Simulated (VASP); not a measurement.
# Al3Cl (Cmmm) in VASP: single point with PBE

Aim: the single point of Al3Cl with PBE.

Program: VASP 6.6.1. These are calculated values, not measurements. Logs are shortened: lines on timing, memory, paths and dates and some standing lists are left out, and cuts for length are marked.

## Step 1: The cell of the first run

The structure is orthorhombic, space group Cmmm (No. 65). The conventional cell has a = 3.069 Å, b = 5.284 Å, c = 9.063 Å, α = 90.00°, β = 90.00°, γ = 90.00°. Al (site symmetry mm2) has 4 Cl at 2.67 to 3.42 Å and 10 Al at 2.81 to 3.54 Å within 3.6 Å. Al (site symmetry mmm) has 14 Al at 2.81 to 3.54 Å within 3.7 Å. Cl (site symmetry mmm) has 8 Al at 2.67 to 3.42 Å and 6 Cl at 3.06 to 3.07 Å within 3.5 Å.

The cell was generated, and may not be a known phase.

## Step 2: Single point, PBE

File INCAR:

```
SYSTEM = Al3Cl
  PREC = Accurate
  ENCUT = 500
  EDIFF = 1E-6
  ISMEAR = 0
  SIGMA = 0.2
  LREAL = .False.
  LASPH = .True.
  NELM = 120
  ALGO = Normal
  ISIF = 2
  LWAVE = .False.
  LCHARG = .False.
  GGA = PE
  NBANDS = 16
  GGA_COMPAT = .False.
```

File KPOINTS:

```
regular mesh
0
Gamma
  7 7 2
  0 0 0
```

File POSCAR:

```
Al3Cl
1.0
    1.5346101357     -2.6419962067      0.0000000000
    1.5346101357      2.6419962067      0.0000000000
    0.0000000000      0.0000000000      9.0627042865
Al Cl
3 1
Direct
    0.5000000000      0.5000000000      0.7595107366
    0.0000000000      0.0000000000      0.5000000000
    0.5000000000      0.5000000000      0.2404892634
    0.0000000000      0.0000000000      0.0000000000
```

Potentials or basis: VASP PAW PBE potentials, release 64 (Al, Cl).

Run with:

```
> cat potpaw_PBE.64/Al/POTCAR potpaw_PBE.64/Cl/POTCAR > POTCAR
> mpirun -np 1 vasp_std > vasp.out
```

OUTCAR:

```text
SYSTEM = Al3Cl
   PREC = Accurate
   ENCUT = 500
   EDIFF = 1E-6
   ISMEAR = 0
   LREAL = .False.
   LASPH = .True.
   NELM = 120
   ISIF = 2
   GGA = PE

 ion  position               nearest neighbor table
   1  0.500  0.500  0.760-   4 2.67   4 2.67   2 2.81   2 2.81
   2  0.000  0.000  0.500-   1 2.81   3 2.81   1 2.81   3 2.81
   3  0.500  0.500  0.240-   4 2.67   4 2.67   2 2.81   2 2.81
   4  0.000  0.000  0.000-   1 2.67   3 2.67   1 2.67   3 2.67

  LATTYP: Found a base centered orthorhombic cell.
 ALAT       =     3.0692202714
 B/A-ratio  =     1.7216074267
 C/A-ratio  =     2.9527708946

  Lattice vectors:

 A1 = (   1.5346101357,  -2.6419962067,   0.0000000000)
 A2 = (   1.5346101357,   2.6419962067,   0.0000000000)
 A3 = (   0.0000000000,   0.0000000000,   9.0627042865)

Analysis of symmetry for initial positions (statically):
=====================================================================
 Subroutine PRICEL returns:
 Original cell was already a primitive cell.

 Routine SETGRP: Setting up the symmetry group for a
 base centered orthorhombic supercell.

 Subroutine GETGRP returns: Found  8 space group operations
 (whereof  8 operations were pure point group operations)
 out of a pool of  8 trial point group operations.

The static configuration has the point symmetry D_2h.

Analysis of symmetry for dynamics (positions and initial velocities):
=====================================================================
 Subroutine PRICEL returns:
 Original cell was already a primitive cell.

 Routine SETGRP: Setting up the symmetry group for a
 base centered orthorhombic supercell.

 Subroutine GETGRP returns: Found  8 space group operations
 (whereof  8 operations were pure point group operations)
 out of a pool of  8 trial point group operations.

The dynamic configuration has the point symmetry D_2h.

 Subroutine INISYM returns: Found  8 space group operations
 (whereof  8 operations are pure point group operations),
 and found     1 'primitive' translations

----------------------------------------------------------------------------------------

                                     Primitive cell

  volume of cell :      73.4883

  direct lattice vectors                    reciprocal lattice vectors
     1.534610136 -2.641996207  0.000000000     0.325815651 -0.189250839  0.000000000
     1.534610136  2.641996207  0.000000000     0.325815651  0.189250839  0.000000000
     0.000000000  0.000000000  9.062704287     0.000000000  0.000000000  0.110342340

  length of vectors
     3.055351408  3.055351408  9.062704287     0.376791346  0.376791346  0.110342340

  position of ions in fractional coordinates (direct lattice)
     0.500000000  0.500000000  0.759510737
     0.000000000  0.000000000  0.500000000
     0.500000000  0.500000000  0.240489263
     0.000000000  0.000000000  0.000000000

  ion indices of the primitive-cell ions
   primitive index   ion index
                 1           1
                 2           2
                 3           3
                 4           4

----------------------------------------------------------------------------------------

 KPOINTS: regular mesh

Automatic generation of k-mesh.
 Grid dimensions read from file:
 generate k-points for:    7    7    2

 Generating k-lattice:

  Cartesian coordinates                     Fractional coordinates (reciprocal lattice)
     0.046545093 -0.027035834  0.000000000     0.142857143 -0.000000000  0.000000000
     0.046545093  0.027035834  0.000000000    -0.000000000  0.142857143  0.000000000
     0.000000000  0.000000000  0.055171170     0.000000000  0.000000000  0.500000000

  Length of vectors
     0.053827335  0.053827335  0.055171170

  Shift w.r.t. Gamma in fractional coordinates (k-lattice)
     0.000000000  0.000000000  0.000000000

 Subroutine IBZKPT returns following result:
 ===========================================

 Found     32 irreducible k-points:

 Following reciprocal coordinates:
            Coordinates               Weight
  0.000000  0.000000  0.000000      1.000000
  0.142857  0.000000  0.000000      4.000000
  0.285714  0.000000  0.000000      4.000000
  0.428571  0.000000  0.000000      4.000000
  0.142857  0.142857  0.000000      2.000000
  0.285714  0.142857  0.000000      4.000000
[... 16 lines left out ...]
  0.428571  0.142857  0.500000      4.000000
 -0.428571  0.142857  0.500000      4.000000
 [... further k-points ...]
   k-points           NKPTS =     32   k-points in BZ     NKDIM =     32   number of bands    NBANDS=     16
   number of dos      NEDOS =    301   number of ions     NIONS =      4
   total plane-waves  NPLWV =  40320
   dimension x,y,z NGX =    24 NGY =   24 NGZ =   70
   dimension x,y,z NGXF=    48 NGYF=   48 NGZF=  140
   ions per type =               3   1
   NGX,Y,Z   is equivalent  to a cutoff of  13.06, 13.06, 12.84 a.u.
   NGXF,Y,Z  is equivalent  to a cutoff of  26.12, 26.12, 25.68 a.u.
 SYSTEM =  Al3Cl
   PREC   = accura    normal or accurate (medium, high low for compatibility)
   ISTART =      0    job   : 0-new  1-cont  2-samecut
   ICHARG =      2    charge: 1-file 2-atom 10-const
   ISPIN  =      1    spin polarized calculation?
   LNONCOLLINEAR =      F non collinear calculations
   LSORBIT =      F    spin-orbit coupling
   LASPH  =      T    aspherical Exc in radial PAW
   ENCUT  =  500.0 eV  36.75 Ry    6.06 a.u.   5.57  5.57 16.52*2*pi/ulx,y,z
   NELM   =    120;   NELMIN=  2; NELMDL= -5     # of ELM steps
   EDIFF  = 0.1E-05   stopping-criterion for ELM
   LREAL  =      F    real-space projection
   EDIFFG = 0.1E-04   stopping-criterion for IOM
   NSW    =      0    number of steps for IOM
   IBRION =     -1    ionic relax: 0-MD 1-quasi-New 2-CG
   NFREE  =      0    steps in history (QN), initial steepest desc. (CG)
   ISIF   =      2    stress and relaxation
   ISYM   =      2    0-nonsym 1-usesym 2-fastsym
   POTIM  = 0.5000    time-step for ionic-motion
   TEBEG  =    0.0;   TEEND  =   0.0 temperature during run
   PSTRESS=    0.0 pullay stress
   NELECT =      16.0000    total number of electrons
   NUPDOWN=      -1.0000    fix difference up-down
   EMIN   =  10.00;   EMAX   =-10.00  energy-range for DOS
   EFERMI =   0.00;   METHOD = LEGACY
   ISMEAR =     0;   SIGMA  =   0.20  broadening in eV -4-tet -1-fermi 0-gaus
   EFERMI_NEDOS =   21; number of points for ismear=-14 and -15
   IALGO  =     38    algorithm
   IMIX   =      4    mixing-type and parameters
     AMIX     =   0.40;   BMIX     =  1.00
     AMIX_MAG =   1.60;   BMIX_MAG =  1.00
  volume/ion in A,a.u.               =      18.37       123.98
  Fermi-wavevector in a.u.,A,eV,Ry     =   0.984862  1.861120 13.197019  0.969954
  Thomas-Fermi vector in A             =   2.116127
   LORBIT       =      0    0 simple, 1 ext, 2 COOP (PROOUT), +10 PAW based schemes
   GGA     = PE    functional components
   LHFCALC =     F    Hartree Fock is set to
   AEXX    =    0.0000 exact exchange contribution
   IVDW    =     0    specifies the selected vdW correction
   LEPSILON=     F    determine dielectric tensor
   LRPA    =     F    only Hartree local field effects (RPA)
 non-spin polarized calculation
 Gauss-broadening in eV      SIGMA  =   0.20
  energy-cutoff  :      500.00
  volume of cell :       73.49
 maximum number of plane-waves:      1909
 NGX is ok and might be reduce to    24

 number of electron      16.0000000 magnetization

 Free energy of the ion-electron system (eV)
  ---------------------------------------------------
  ext. energy  EPLUGINS =         0.00000000
  ---------------------------------------------------
  free energy    TOTEN  =       -13.20834886 eV

  energy without entropy =      -13.18419572  energy(sigma->0) =      -13.19627229

 E-fermi :   6.5717     XC(G=0):  -9.8961

 val. band max:        6.5575530364   @ k =   0.2857   0.2857   0.5000
 cond. band min:       6.6204999035   @ k =   0.2857   0.2857   0.0000
 fundamental gap:      0.0629468671
 Fermi energy:         6.5717422988

 k-point     1 :       0.0000    0.0000    0.0000
  band No.  band energies     occupation
      1     -10.7356      2.00000
      2      -2.7833      2.00000
      3      -2.5761      2.00000
      4       1.3082      2.00000
      5       2.0241      2.00000
      6       4.6293      2.00000
[... 8 lines left out ...]
     15      16.4436      0.00000
     16      16.4482      0.00000

 k-point     2 :       0.1429    0.0000    0.0000
  band No.  band energies     occupation
      1     -10.5037      2.00000
      2      -2.3657      2.00000
      3      -2.1915      2.00000
      4       1.6284      2.00000
      5       2.2234      2.00000
      6       3.6912      2.00000
[... 8 lines left out ...]
     15      15.0893      0.00000
     16      15.5014      0.00000

 k-point     3 :       0.2857    0.0000    0.0000
  band No.  band energies     occupation
      1      -9.9073      2.00000
      2      -1.1475      2.00000
      3      -1.0855      2.00000
      4       1.0452      2.00000
      5       2.5115      2.00000
      6       3.9574      2.00000
[... 8 lines left out ...]
     15      13.1698      0.00000
     16      13.8161      0.00000

 k-point     4 :       0.4286    0.0000    0.0000
  band No.  band energies     occupation
      1      -9.3165      2.00000
      2      -0.6157      2.00000
      3       0.4130      2.00000
      4       1.1104      2.00000
      5       3.4580      2.00000
      6       3.8751      2.00000
[... 8 lines left out ...]
     15      13.4479      0.00000
     16      13.6426      0.00000

 k-point     5 :       0.1429    0.1429    0.0000
  band No.  band energies     occupation
      1     -10.0805      2.00000
      2      -1.5476      2.00000
      3      -1.4371      2.00000
      4       1.5112      2.00000
      5       2.2421      2.00000
      6       3.6635      2.00000
[... 8 lines left out ...]
     15      13.5951      0.00000
     16      14.0001      0.00000

 k-point     6 :       0.2857    0.1429    0.0000
  band No.  band energies     occupation
      1      -9.4632      2.00000
      2      -0.2997      2.00000
      3      -0.0800      2.00000
      4       0.5494      2.00000
      5       3.2342      2.00000
      6       3.3316      2.00000
[... 8 lines left out ...]
     15      12.6749      0.00000
     16      13.2083      0.00000

 k-point     7 :       0.4286    0.1429    0.0000
  band No.  band energies     occupation
      1      -9.1493      2.00000
      2      -0.5632      2.00000
      3       0.9251      2.00000
      4       2.5621      2.00000
      5       2.7318      2.00000
      6       3.0107      2.00000
[... 8 lines left out ...]
     15      12.7769      0.00000
     16      14.7628      0.00000

 k-point     8 :      -0.4286    0.1429    0.0000
  band No.  band energies     occupation
      1      -9.4866      2.00000
      2      -0.1447      2.00000
      3      -0.1266      2.00000
      4       0.6721      2.00000
      5       3.0981      2.00000
      6       3.2408      2.00000
[... 8 lines left out ...]
     15      12.9767      0.00000
     16      13.3573      0.00000

 k-point     9 :      -0.2857    0.1429    0.0000
  band No.  band energies     occupation
      1     -10.1022      2.00000
      2      -1.5354      2.00000
      3      -1.4621      2.00000
      4       1.9598      2.00000
      5       2.2143      2.00000
      6       3.6875      2.00000
[... 8 lines left out ...]
     15      14.0310      0.00000
     16      14.6657      0.00000
[... 172 lines left out ...]
 k-point    19 :       0.2857    0.0000    0.5000
  band No.  band energies     occupation
      1      -9.9071      2.00000
      2      -1.6515      2.00000
      3       0.2479      2.00000
      4       0.3751      2.00000
      5       1.5950      2.00000
      6       4.2668      2.00000
[... 8 lines left out ...]
     15      13.9094      0.00000
     16      14.8834      0.00000

 k-point    20 :       0.4286    0.0000    0.5000
  band No.  band energies     occupation
      1      -9.3164      2.00000
      2      -0.5877      2.00000
      3       0.1474      2.00000
      4       1.7130      2.00000
      5       2.8815      2.00000
      6       3.8540      2.00000
[... 8 lines left out ...]
     15      12.3777      0.00000
     16      12.4934      0.00000

 k-point    21 :       0.1429    0.1429    0.5000
  band No.  band energies     occupation
      1     -10.0803      2.00000
      2      -2.0471      2.00000
      3       0.0573      2.00000
      4       0.0586      2.00000
      5       1.9476      2.00000
      6       4.2500      2.00000
[... 8 lines left out ...]
     15      14.7396      0.00000
     16      15.3809      0.00000

 k-point    22 :       0.2857    0.1429    0.5000
  band No.  band energies     occupation
      1      -9.4631      2.00000
      2      -0.5011      2.00000
      3      -0.0811      2.00000
      4       1.2732      2.00000
      5       2.1920      2.00000
      6       3.3456      2.00000
[... 8 lines left out ...]
     15      13.7251      0.00000
     16      14.1484      0.00000

 k-point    23 :       0.4286    0.1429    0.5000
  band No.  band energies     occupation
      1      -9.1493      2.00000
      2      -0.5534      2.00000
      3       0.8470      2.00000
      4       2.4483      2.00000
      5       2.8527      2.00000
      6       3.2314      2.00000
[... 8 lines left out ...]
     15      11.5745      0.00000
     16      12.9736      0.00000

 k-point    24 :      -0.4286    0.1429    0.5000
  band No.  band energies     occupation
      1      -9.4865      2.00000
      2      -0.5277      2.00000
      3       0.1845      2.00000
      4       1.2487      2.00000
      5       2.1787      2.00000
      6       3.1426      2.00000
[... 8 lines left out ...]
     15      13.2812      0.00000
     16      13.3993      0.00000

 [... further k-points ...]
[... 5 lines left out ...]
  --------------------------------------------------------------------------------------
  -------------------------------------------------------------------------------------
  Total       -0.0680977      0.2936669     -0.0930350      0.0000000      0.0000000      0.0000000
  in kB       -1.4846531      6.4024687     -2.0283311      0.0000000      0.0000000      0.0000000
  external PRESSURE =       0.9631615 kB  Pullay stress =       0.0000000 kB

 VOLUME and BASIS-vectors are now :
 -----------------------------------------------------------------------------
  energy-cutoff  :      500.00
  volume of cell :       73.49
      direct lattice vectors                 reciprocal lattice vectors
     1.534610136 -2.641996207  0.000000000     0.325815651 -0.189250839  0.000000000
     1.534610136  2.641996207  0.000000000     0.325815651  0.189250839  0.000000000
     0.000000000  0.000000000  9.062704287     0.000000000  0.000000000  0.110342340

 POSITION                                       TOTAL-FORCE (eV/Angst)
 -----------------------------------------------------------------------------------
      1.53461      0.00000      6.88322        -0.000000      0.000000     -0.001407
      0.00000      0.00000      4.53135        -0.000000      0.000000      0.000000
      1.53461      0.00000      2.17948         0.000000      0.000000      0.001407
      0.00000      0.00000      0.00000        -0.000000     -0.000000      0.000000
 -----------------------------------------------------------------------------------
    total drift:                                0.000000     -0.000000     -0.000000

  FREE ENERGIE OF THE ION-ELECTRON SYSTEM (eV)
  ---------------------------------------------------
  free  energy   TOTEN  =       -13.2083488604 eV

  energy  without entropy=      -13.1841957205  energy(sigma->0) =      -13.19627229
```

Wall time 23 s (1 thread of Intel Xeon (Emerald Rapids), shared host); peak memory 0.19 GiB.

Results:

```yaml
Free_energy: -13.2083 eV
Pressure: 0.1 GPa
Band_gap_on_the_k_mesh: zero (bands 8 and 9 overlap by 2.65 eV)
```

The gap in the log of VASP goes by the Fermi energy; the results here count the filled bands.